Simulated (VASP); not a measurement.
# Cr (Fm-3m) in VASP: further runs

Runs on Cr. Level: BLYP. Tasks: single point, relaxation of cell and atoms.

Everything below comes from runs of VASP 6.6.1. Logs are shortened: lines on timing, memory, paths and dates and some standing lists are left out, and cuts for length are marked.

## Step 1: The cell of the first run

It takes space group Fm-3m (No. 225, cubic). The conventional cell has a = 3.758 Å, b = 3.758 Å, c = 3.758 Å, α = 90.00°, β = 90.00°, γ = 90.00°. Within 3.5 Å of Cr (site symmetry m-3m) lie 12 Cr at 2.66 Å.

This isn't the form of Cr at room conditions, which is bcc.

## Step 2: Single point, BLYP (13.27 Å³/atom)

Input file INCAR:

```
SYSTEM = Cr
AGGAC = 1.0 ; AGGAX = 1.0
ALDAC = 0.0 ; ALDAX = 1.0
ALGO = Normal ; EDIFF = 1E-6
ENCUT = 500 ; GGA = B5
GGA_COMPAT = .FALSE. ; ISIF = 2
ISMEAR = -1 ; LASPH = .TRUE.
LCHARG = .FALSE. ; LREAL = .FALSE.
LWAVE = .FALSE. ; NBANDS = 12
NELM = 120 ; PREC = Accurate
SIGMA = 0.1
```

Input file KPOINTS:

```
k-points
0
G
  17 17 17
  0 0 0
```

Input file POSCAR:

```
Cr
1.0
    0.0000000000      1.8790193203      1.8790193203
    1.8790193203      0.0000000000      1.8790193203
    1.8790193203      1.8790193203      0.0000000000
Cr
1
Direct
    0.0000000000      0.0000000000      0.0000000000
```

Potentials or basis: VASP PAW PBE potentials, release 64 (Cr_pv).

Started as:

```console
> cat potpaw_PBE.64/Cr_pv/POTCAR > POTCAR
> mpirun -np 1 vasp_std > vasp.out
```

OUTCAR:

```text
SYSTEM = Cr
   EDIFF = 1E-6
   ENCUT = 500
   GGA = B5
   ISIF = 2
   ISMEAR = -1
   LASPH = .TRUE.
   LREAL = .FALSE.
   NELM = 120
   PREC = Accurate

 ion  position               nearest neighbor table
   1  0.000  0.000  0.000-

  LATTYP: Found a face centered cubic cell.
 ALAT       =     3.7580386406

  Lattice vectors:

 A1 = (   0.0000000000,   1.8790193203,   1.8790193203)
 A2 = (   1.8790193203,   0.0000000000,   1.8790193203)
 A3 = (   1.8790193203,   1.8790193203,   0.0000000000)

Analysis of symmetry for initial positions (statically):
=====================================================================
 Subroutine PRICEL returns:
 Original cell was already a primitive cell.

 Routine SETGRP: Setting up the symmetry group for a
 face centered cubic supercell.

 Subroutine GETGRP returns: Found 48 space group operations
 (whereof 48 operations were pure point group operations)
 out of a pool of 48 trial point group operations.

The static configuration has the point symmetry O_h .

Analysis of symmetry for dynamics (positions and initial velocities):
=====================================================================
 Subroutine PRICEL returns:
 Original cell was already a primitive cell.

 Routine SETGRP: Setting up the symmetry group for a
 face centered cubic supercell.

 Subroutine GETGRP returns: Found 48 space group operations
 (whereof 48 operations were pure point group operations)
 out of a pool of 48 trial point group operations.

The dynamic configuration has the point symmetry O_h .

 Subroutine INISYM returns: Found 48 space group operations
 (whereof 48 operations are pure point group operations),
 and found     1 'primitive' translations

----------------------------------------------------------------------------------------

                                     Primitive cell

  volume of cell :      13.2686

  direct lattice vectors                    reciprocal lattice vectors
     0.000000000  1.879019320  1.879019320    -0.266096253  0.266096253  0.266096253
     1.879019320  0.000000000  1.879019320     0.266096253 -0.266096253  0.266096253
     1.879019320  1.879019320  0.000000000     0.266096253  0.266096253 -0.266096253

  length of vectors
     2.657334607  2.657334607  2.657334607     0.460892229  0.460892229  0.460892229

  position of ions in fractional coordinates (direct lattice)
     0.000000000  0.000000000  0.000000000

  ion indices of the primitive-cell ions
   primitive index   ion index
                 1           1

----------------------------------------------------------------------------------------

 KPOINTS: k-points

Automatic generation of k-mesh.
 Grid dimensions read from file:
 generate k-points for:   17   17   17

 Generating k-lattice:

  Cartesian coordinates                     Fractional coordinates (reciprocal lattice)
    -0.015652721  0.015652721  0.015652721     0.058823529  0.000000000  0.000000000
     0.015652721 -0.015652721  0.015652721     0.000000000  0.058823529  0.000000000
     0.015652721  0.015652721 -0.015652721     0.000000000  0.000000000  0.058823529

  Length of vectors
     0.027111308  0.027111308  0.027111308

  Shift w.r.t. Gamma in fractional coordinates (k-lattice)
     0.000000000  0.000000000  0.000000000

 Subroutine IBZKPT returns following result:
 ===========================================

 Found    165 irreducible k-points:

 Following reciprocal coordinates:
            Coordinates               Weight
  0.000000  0.000000  0.000000      1.000000
  0.058824  0.000000  0.000000      8.000000
  0.117647  0.000000  0.000000      8.000000
  0.176471  0.000000  0.000000      8.000000
  0.235294  0.000000  0.000000      8.000000
  0.294118  0.000000  0.000000      8.000000
[... 16 lines left out ...]
 -0.176471  0.058824  0.000000     24.000000
 -0.117647  0.058824  0.000000     24.000000
 [... further k-points ...]
   k-points           NKPTS =    165   k-points in BZ     NKDIM =    165   number of bands    NBANDS=     12
   number of dos      NEDOS =    301   number of ions     NIONS =      1
   total plane-waves  NPLWV =   8000
   dimension x,y,z NGX =    20 NGY =   20 NGZ =   20
   dimension x,y,z NGXF=    40 NGYF=   40 NGZF=   40
   ions per type =               1
   NGX,Y,Z   is equivalent  to a cutoff of  12.51, 12.51, 12.51 a.u.
   NGXF,Y,Z  is equivalent  to a cutoff of  25.02, 25.02, 25.02 a.u.
 SYSTEM =  Cr
   PREC   = accura    normal or accurate (medium, high low for compatibility)
   ISTART =      0    job   : 0-new  1-cont  2-samecut
   ICHARG =      2    charge: 1-file 2-atom 10-const
   ISPIN  =      1    spin polarized calculation?
   LNONCOLLINEAR =      F non collinear calculations
   LSORBIT =      F    spin-orbit coupling
   LASPH  =      T    aspherical Exc in radial PAW
   ENCUT  =  500.0 eV  36.75 Ry    6.06 a.u.   4.84  4.84  4.84*2*pi/ulx,y,z
   NELM   =    120;   NELMIN=  2; NELMDL= -5     # of ELM steps
   EDIFF  = 0.1E-05   stopping-criterion for ELM
   LREAL  =      F    real-space projection
   EDIFFG = 0.1E-04   stopping-criterion for IOM
   NSW    =      0    number of steps for IOM
   IBRION =     -1    ionic relax: 0-MD 1-quasi-New 2-CG
   NFREE  =      0    steps in history (QN), initial steepest desc. (CG)
   ISIF   =      2    stress and relaxation
   ISYM   =      2    0-nonsym 1-usesym 2-fastsym
   POTIM  = 0.5000    time-step for ionic-motion
   TEBEG  =    0.0;   TEEND  =   0.0 temperature during run
   PSTRESS=    0.0 pullay stress
   NELECT =      12.0000    total number of electrons
   NUPDOWN=      -1.0000    fix difference up-down
   EMIN   =  10.00;   EMAX   =-10.00  energy-range for DOS
   EFERMI =   0.00;   METHOD = LEGACY
   ISMEAR =    -1;   SIGMA  =   0.10  broadening in eV -4-tet -1-fermi 0-gaus
   EFERMI_NEDOS =   21; number of points for ismear=-14 and -15
   IALGO  =     38    algorithm
   IMIX   =      4    mixing-type and parameters
     AMIX     =   0.40;   BMIX     =  1.00
     AMIX_MAG =   1.60;   BMIX_MAG =  1.00
  volume/ion in A,a.u.               =      13.27        89.54
  Fermi-wavevector in a.u.,A,eV,Ry     =   1.583169  2.991756 34.101979  2.506425
  Thomas-Fermi vector in A             =   2.682981
   LORBIT       =      0    0 simple, 1 ext, 2 COOP (PROOUT), +10 PAW based schemes
   GGA     = B5    functional components
   LHFCALC =     F    Hartree Fock is set to
   AEXX    =    0.0000 exact exchange contribution
   IVDW    =     0    specifies the selected vdW correction
   LEPSILON=     F    determine dielectric tensor
   LRPA    =     F    only Hartree local field effects (RPA)
 non-spin polarized calculation
  energy-cutoff  :      500.00
  volume of cell :       13.27
 maximum number of plane-waves:       344
   NGX =  9   NGY =  9   NGZ =  9

 number of electron      12.0000005 magnetization

 Free energy of the ion-electron system (eV)
  ---------------------------------------------------
  ext. energy  EPLUGINS =         0.00000000
  ---------------------------------------------------
  free energy    TOTEN  =        -7.93962958 eV

  energy without entropy =       -7.87318673  energy(sigma->0) =       -7.90640816

 E-fermi :   9.3816     XC(G=0): -12.3119

 val. band max:        9.3815388687   @ k =   0.1765   0.1176   0.0000
 cond. band min:       9.3833225537   @ k =  -0.3529   0.1765   0.0588
 fundamental gap:      0.0017836850
 Fermi energy:         9.3816355209

 k-point     1 :       0.0000    0.0000    0.0000
  band No.  band energies     occupation
      1     -33.0163      2.00000
      2     -33.0163      2.00000
      3     -33.0163      2.00000
      4       2.4442      2.00000
      5       8.9763      1.96587
      6       8.9763      1.96587
      7       8.9763      1.96587
      8      10.5019      0.00003
      9      10.5020      0.00003
     10      16.4702      0.00000
     11      28.6503      0.00000
     12      33.5750      0.00000

 k-point     2 :       0.0588    0.0000    0.0000
  band No.  band energies     occupation
      1     -33.0370      2.00000
      2     -33.0190      2.00000
      3     -33.0190      2.00000
      4       2.5722      2.00000
      5       8.9213      1.98016
      6       9.0166      1.94937
      7       9.0166      1.94937
      8      10.4807      0.00003
      9      10.4807      0.00003
     10      16.4702      0.00000
     11      28.6511      0.00000
     12      32.3908      0.00000

 k-point     3 :       0.1176    0.0000    0.0000
  band No.  band energies     occupation
      1     -33.0957      2.00000
      2     -33.0267      2.00000
      3     -33.0267      2.00000
      4       2.9465      2.00000
      5       8.7746      1.99539
      6       9.1194      1.86454
      7       9.1194      1.86454
      8      10.4368      0.00005
      9      10.4368      0.00005
     10      16.4702      0.00000
     11      28.3388      0.00000
     12      30.6087      0.00000

 k-point     4 :       0.1765    0.0000    0.0000
  band No.  band energies     occupation
      1     -33.1841      2.00000
      2     -33.0383      2.00000
      3     -33.0383      2.00000
      4       3.5341      2.00000
      5       8.5889      1.99928
      6       9.2256      1.65284
      7       9.2256      1.65283
      8      10.4325      0.00005
      9      10.4325      0.00005
     10      16.4702      0.00000
     11      26.8335      0.00000
     12      29.8061      0.00000

 k-point     5 :       0.2353    0.0000    0.0000
  band No.  band energies     occupation
      1     -33.2897      2.00000
      2     -33.0522      2.00000
      3     -33.0522      2.00000
      4       4.2660      2.00000
      5       8.4509      1.99982
      6       9.2520      1.57038
      7       9.2520      1.57036
      8      10.5498      0.00002
      9      10.5498      0.00002
     10      16.4703      0.00000
     11      24.6900      0.00000
     12      29.4097      0.00000
[... 228 lines left out ...]
      1     -33.4299      2.00000
      2     -33.0927      2.00000
      3     -33.0657      2.00000
      4       5.3197      2.00000
      5       8.4836      1.99975
      6       9.1003      1.88682
      7       9.2013      1.71708
      8      10.6921      0.00000
      9      11.1961      0.00000
     10      16.4702      0.00000
     11      21.8739      0.00000
     12      28.3777      0.00000

 k-point    22 :      -0.2353    0.0588    0.0000
  band No.  band energies     occupation
      1     -33.3275      2.00000
      2     -33.0783      2.00000
      3     -33.0508      2.00000
      4       4.6201      2.00000
      5       8.3673      1.99992
      6       9.2129      1.68781
      7       9.3028      1.37475
      8      10.3975      0.00008
      9      10.8860      0.00000
     10      16.4702      0.00000
     11      24.0271      0.00000
     12      28.8048      0.00000

 k-point    23 :      -0.1765    0.0588    0.0000
  band No.  band energies     occupation
      1     -33.2230      2.00000
      2     -33.0621      2.00000
      3     -33.0370      2.00000
      4       3.8698      2.00000
      5       8.4703      1.99978
      6       9.2554      1.55887
      7       9.3073      1.35554
      8      10.2505      0.00034
      9      10.6592      0.00001
     10      16.4703      0.00000
     11      26.2184      0.00000
     12      29.1904      0.00000

 k-point    24 :      -0.1176    0.0588    0.0000
  band No.  band energies     occupation
      1     -33.1312      2.00000
      2     -33.0460      2.00000
      3     -33.0262      2.00000
      4       3.2288      2.00000
      5       8.6531      1.99863
      6       9.1967      1.72812
      7       9.2007      1.71846
      8      10.2815      0.00025
      9      10.5504      0.00002
     10      16.4702      0.00000
     11      28.0382      0.00000
     12      29.7861      0.00000

 [... further k-points ...]

------------------------ aborting loop because EDIFF is reached ----------------------------------------

  FORCE on cell =-STRESS in cart. coord.  units (eV):
  Direction    XX          YY          ZZ          XY          YZ          ZX
  --------------------------------------------------------------------------------------
  -------------------------------------------------------------------------------------
  Total       -1.1779276     -1.1779276     -1.1779276      0.0000000     -0.0000000      0.0000000
  in kB     -142.2346678   -142.2346678   -142.2346678      0.0000000     -0.0000000      0.0000000
  external PRESSURE =    -142.2346678 kB  Pullay stress =       0.0000000 kB

 VOLUME and BASIS-vectors are now :
 -----------------------------------------------------------------------------
  energy-cutoff  :      500.00
  volume of cell :       13.27
      direct lattice vectors                 reciprocal lattice vectors
     0.000000000  1.879019320  1.879019320    -0.266096253  0.266096253  0.266096253
     1.879019320  0.000000000  1.879019320     0.266096253 -0.266096253  0.266096253
     1.879019320  1.879019320  0.000000000     0.266096253  0.266096253 -0.266096253

 POSITION                                       TOTAL-FORCE (eV/Angst)
 -----------------------------------------------------------------------------------
      0.00000      0.00000      0.00000         0.000000      0.000000      0.000000
 -----------------------------------------------------------------------------------
    total drift:                                0.000000     -0.000000      0.000000

  FREE ENERGIE OF THE ION-ELECTRON SYSTEM (eV)
  ---------------------------------------------------
  free  energy   TOTEN  =        -7.9396295829 eV

  energy  without entropy=       -7.8731867275  energy(sigma->0) =       -7.90640816
```

Wall time 52 s (1 thread of Intel Xeon 8259CL, shared host); peak memory 0.14 GiB.

Results:

```
Free energy            : -7.9396 eV
Pressure               : -14.2 GPa
Band gap on the k mesh : zero (bands 6 and 7 overlap by 2.52 eV)
```

Levels at points of the mesh, in eV from the Fermi level:
| k point | band 4 | band 5 | band 6 | band 7 | band 8 | band 9 |
| --- | --- | --- | --- | --- | --- | --- |
| (0.00, 0.00, 0.00) | -6.94 | -0.41 | -0.41 | -0.41 | 1.12 | 1.12 |

Caveat: the cell stands under tension; an empty level that is flat over the whole mesh can mark a ghost state of the potentials, or a narrow d or f band; the PAW data sets were made with another functional, which shifts forces and pressure a little; the run has no spin polarisation.

## Step 3: Single point, BLYP (13.76 Å³/atom)

This run uses another cell than the first one, of 13.76 Å³/atom.

Input file INCAR:

```
PREC = Accurate ; ENCUT = 500
EDIFF = 1E-6 ; ISMEAR = -1
SIGMA = 0.1 ; LREAL = F
LASPH = T ; NELM = 120
ALGO = Normal ; ISIF = 2
LWAVE = F ; LCHARG = F
GGA = B5 ; ALDAX = 1.0
AGGAX = 1.0 ; AGGAC = 1.0
ALDAC = 0.0 ; NBANDS = 12
GGA_COMPAT = F
```

Input file KPOINTS:

```
regular mesh
0
Gamma
  17 17 17
```

Input file POSCAR:

```
Cr
1.0
    0.0000000000      1.9019364486      1.9019364486
    1.9019364486      0.0000000000      1.9019364486
    1.9019364486      1.9019364486      0.0000000000
Cr
1
Direct
    0.0000000000      0.0000000000      0.0000000000
```

Potentials or basis: VASP PAW PBE potentials, release 64 (Cr_pv).

Started as:

```console
> cat potpaw_PBE.64/Cr_pv/POTCAR > POTCAR
> mpirun -np 1 vasp_std > vasp.out
```

It took 48 s on 1 thread of Intel Xeon 8259CL, shared host; peak memory 0.14 GiB.

It converged, with:

- Free energy: -7.8885 eV
- Pressure: -19.2 GPa
- Band gap on the k mesh: zero (bands 6 and 7 overlap by 2.39 eV)

Levels at points of the mesh, in eV from the Fermi level:
```tsv
k point	band 4	band 5	band 6	band 7	band 8	band 9
(0.00, 0.00, 0.00)	-6.81	-0.39	-0.39	-0.39	1.06	1.06
```

Caveat: the cell stands under tension; an empty level that is flat over the whole mesh can mark a ghost state of the potentials, or a narrow d or f band; the PAW data sets were made with another functional, which shifts forces and pressure a little; the run has no spin polarisation.

## Step 4: Relaxation of cell and atoms, BLYP

This run uses another cell than the first one, of 11.99 Å³/atom.

Input file INCAR:

```
SYSTEM = Cr
AGGAC = 1.0
AGGAX = 1.0
ALDAC = 0.0
ALDAX = 1.0
ALGO = Normal
EDIFF = 1E-7
EDIFFG = -0.01
ENCUT = 500
GGA = B5
GGA_COMPAT = .FALSE.
IBRION = 2
ISIF = 3
ISMEAR = -1
LASPH = .TRUE.
LCHARG = .FALSE.
LREAL = .FALSE.
LWAVE = .FALSE.
NELM = 120
NELMIN = 4
NSW = 80
PREC = Accurate
SIGMA = 0.1
```

Input file KPOINTS:

```
k-points
0
G
  15 15 15
  0 0 0
```

Input file POSCAR:

```
Cr
1.0
    0.0000000000      1.8167431579      1.8167431579
    1.8167431579      0.0000000000      1.8167431579
    1.8167431579      1.8167431579      0.0000000000
Cr
1
Direct
    0.0000000000      0.0000000000      0.0000000000
```

Started as:

```console
> cat potpaw_PBE.64/Cr_pv/POTCAR > POTCAR
> mpirun -np 1 vasp_std > vasp.out
```

It took 98 s on 1 thread of Intel Xeon 8259CL, shared host; peak memory 0.14 GiB.

Results (log left out):

```yaml
Free_energy: -7.9853 eV
Relaxed_volume: 12.27 Å³/atom
Relaxed_cell: a = 2.589 Å, b = 2.589 Å, c = 2.589 Å, α = 60.00°, β = 60.00°, γ = 60.00°
Space_group_after_relaxing_to_0.1_Å: Fm-3m (No. 225)
Energy_gained_by_relaxing: 4.4 meV/atom
Ionic_steps: 3
Pressure_after_relaxing: -0.1 GPa
Band_gap_on_the_k_mesh: zero (bands 6 and 7 overlap by 2.81 eV)
```

The path:
```csv
step,energy change (eV),largest force (eV/Å),pressure (GPa),volume (Å³)
1,0.0000,0.0000,5.20,11.99
2,0.0043,0.0000,-6.68,12.68
3,-0.0044,0.0000,-0.07,12.27
```

Final structure:
```xyz
1
Lattice="0.0000 1.8308 1.8308 1.8308 0.0000 1.8308 1.8308 1.8308 0.0000" Properties=species:S:1:pos:R:3 pbc="T T T"
Cr    0.0000    0.0000    0.0000
```

Levels at points of the mesh, in eV from the Fermi level:
```
           k point  band 2  band 3  band 4  band 5  band 6  band 7  band 8  band 9  band 10
(0.00, 0.00, 0.00)  -42.28  -42.28   -7.20   -0.46   -0.46   -0.46    1.25    1.25     7.17
```

Caveat: the PAW data sets were made with another functional, which shifts forces and pressure a little; the run has no spin polarisation. Spin polarisation is off, so any magnetic state and its effect on volume and gap are missing.

## Step 5: Summary

```csv
task,cell,k mesh,gap on the mesh (eV),pressure (GPa)
single point,"a = 2.657 Å, angles 60.0°, 1 atom",17 × 17 × 17,none,-14.2
single point,"a = 2.690 Å, angles 60.0°, 1 atom",17 × 17 × 17,none,-19.2
relaxation of cell and atoms,"relaxed from a = 2.569 Å, angles 60.0°, 1 atom",15 × 15 × 15,none,-0.1
```

Alike in all rows: level BLYP; potentials or basis VASP PAW PBE potentials, release 64 (Cr_pv); no spin polarisation; cutoff (eV) 500; smearing fermi-dirac 0.1 eV.

Caveats: the PAW data sets were made with another functional, which shifts forces and pressure a little; the run has no spin polarisation; the cell stands under tension (at least some runs); an empty level that is flat over the whole mesh can mark a ghost state of the potentials, or a narrow d or f band (at least some runs).

Absolute energies hang on the potentials; compare differences alone.
